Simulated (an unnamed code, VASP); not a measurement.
**KZrF4: VASP beside the unnamed code**

```
K Zr F
1.0
     3.95960   -3.99755    0.00000
     3.95960    3.99755    0.00000
     0.00000    0.00000    3.67488
K Zr F
1 1 4
Direct
  0.50000 0.50000 0.50000
  0.00000 0.00000 0.00000
  0.74522 0.74522 0.00000
  0.25478 0.25478 0.00000
  0.15231 0.84769 0.50000
  0.84769 0.15231 0.50000
```

Alike in both runs: functional PBE; k mesh 4 × 4 × 6; occupations gaussian, width 0.1 eV; no spin polarisation.

The unnamed code relaxed the structure, and its values are those at the end. VASP's run is a single point on that final structure, the one shown.

|  | VASP | unnamed code |
| --- | --- | --- |
| version | VASP 6.6.1 | unnamed code |
| potentials or method | VASP PAW PBE potentials, release 64 (K_sv, Zr_sv, F) | scalar-relativistic, plane waves, PAW |
| plane-wave cutoff (eV) | 520 | 420 |
| valence electrons in the cell | 49 | 49 |

```tsv
	VASP	unnamed code	unnamed code less VASP
gap on the k mesh at the Fermi level (eV)	none	none	-
pressure (GPa)	-0.2	-0.3	-0.06
rms of the force components (eV/Å)	0.024	0.004	-0.0206
```

A gap of «none» marks a metal or a gap that the smearing closes. With one functional, cell and mesh, what is left measures potentials, basis and numerics.

Run times:

- unnamed code: 33 s of wall time on 1 thread of an Intel Xeon at 2.5 GHz (Skylake/Cascade Lake), started by `dft run input.yaml --threads 1 --pin off --max-ram 2560MiB --backend cpu --events-out ev --progress --plain --runs-dir out`.

Each run was timed once on a host shared with other jobs, which can slow it. The unnamed code's time covers its whole relaxation, of 2 steps. The unnamed code was a development build. These times show the scale of the cost.
